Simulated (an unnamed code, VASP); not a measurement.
# Two plane-wave programs on B5W2

INCAR

```
SYSTEM = B5W2
ALGO = Normal ; EDIFF = 1E-6
EDIFFG = -0.01 ; ENCUT = 600
GGA = PE ; IBRION = 2
ISIF = 3 ; ISMEAR = 0
LASPH = .True. ; LCHARG = .False.
LREAL = .False. ; LWAVE = .False.
NELM = 100 ; NSW = 100
PREC = Accurate ; SIGMA = 0.1
```

File KPOINTS:

```
k-points
0
Gamma
  10 10 10
  0 0 0
```

The input POSCAR:

```
B5W2
1.0
    0.0000000000      3.4330246234      3.4330246234
    3.4330246234      0.0000000000      3.4330246234
    3.4330246234      3.4330246234      0.0000000000
B W
5 2
Direct
    0.5000000000      0.5000000000      0.5000000000
    0.9142554987      0.2572335040      0.9142554987
    0.9142554987      0.9142554987      0.9142554987
    0.2572335040      0.9142554987      0.9142554987
    0.9142554987      0.9142554987      0.2572335040
    0.7500000000      0.7500000000      0.7500000000
    0.2500000000      0.2500000000      0.2500000000
```

Input for the unnamed code:

```yaml
crystal:
  lattice:
    - [0.0, 3.4330246593, 3.4330246593]
    - [3.4330246593, 0.0, 3.4330246593]
    - [3.4330246593, 3.4330246593, 0.0]
  atoms:
    - { symbol: B, position: [0.5, 0.5, 0.5] }
    - { symbol: B, position: [0.914255489, 0.2572335329, 0.914255489] }
    - { symbol: B, position: [0.914255489, 0.914255489, 0.914255489] }
    - { symbol: B, position: [0.2572335329, 0.914255489, 0.914255489] }
    - { symbol: B, position: [0.914255489, 0.914255489, 0.2572335329] }
    - { symbol: W, position: [0.75, 0.75, 0.75] }
    - { symbol: W, position: [0.25, 0.25, 0.25] }
basis:
  ecutwfc: 420
kpoints:
  mp_grid: { grid: [10, 10, 10] }
hamiltonian:
  xc: pbe
scf:
  occupations: { method: gaussian, width: 0.1 }
output:
  forces: true
  stress: true
  eigenvalues: true
relax:
  adjacent_minimum: "off"
  f_tol: 0.01
  max_steps: 80
  cell: { stress_tol: 0.05 }
```

Alike in both runs: task relaxation of cell and atoms; functional PBE; k mesh 10 × 10 × 10; occupations gaussian, width 0.1 eV; no spin polarisation.

|  | VASP | unnamed code |
| --- | --- | --- |
| version | VASP 6.6.1 | unnamed code |
| potentials or method | VASP PAW PBE potentials, release 64 (B, W_sv) | scalar-relativistic, plane waves, PAW |
| plane-wave cutoff (eV) | 600 | 420 |
| valence electrons in the cell | 43 | 43 |

VASP gave:

```
gap on the k mesh at the Fermi level, each at its own relaxed structure (eV)  : none
relaxed volume (Å³/atom)                                                      : 11.61
relaxed length of the cell vector where the two differ most in proportion (Å) : 4.862
```

**Question.** Which values does the unnamed code return?

**Answer.** gap on the k mesh at the Fermi level, each at its own relaxed structure (eV): none; relaxed volume (Å³/atom): 11.60; relaxed length of the cell vector where the two differ most in proportion (Å): 4.861.

A gap of «none» marks a metal or a gap that the smearing closes.

Neither program's run includes spin-orbit coupling.

How long it took:

- unnamed code: 43 s of wall time on 1 thread of an Arm Neoverse V2, started by `dft run input.yaml --threads 1 --pin off --max-ram 2560MiB --backend cpu --events-out ev --progress --plain --runs-dir out`.

Each time is that of a single run on a host shared with other jobs, which can slow it. The unnamed code's time covers its whole relaxation, of 4 steps. The unnamed code was a development build. These times show the scale of the cost.
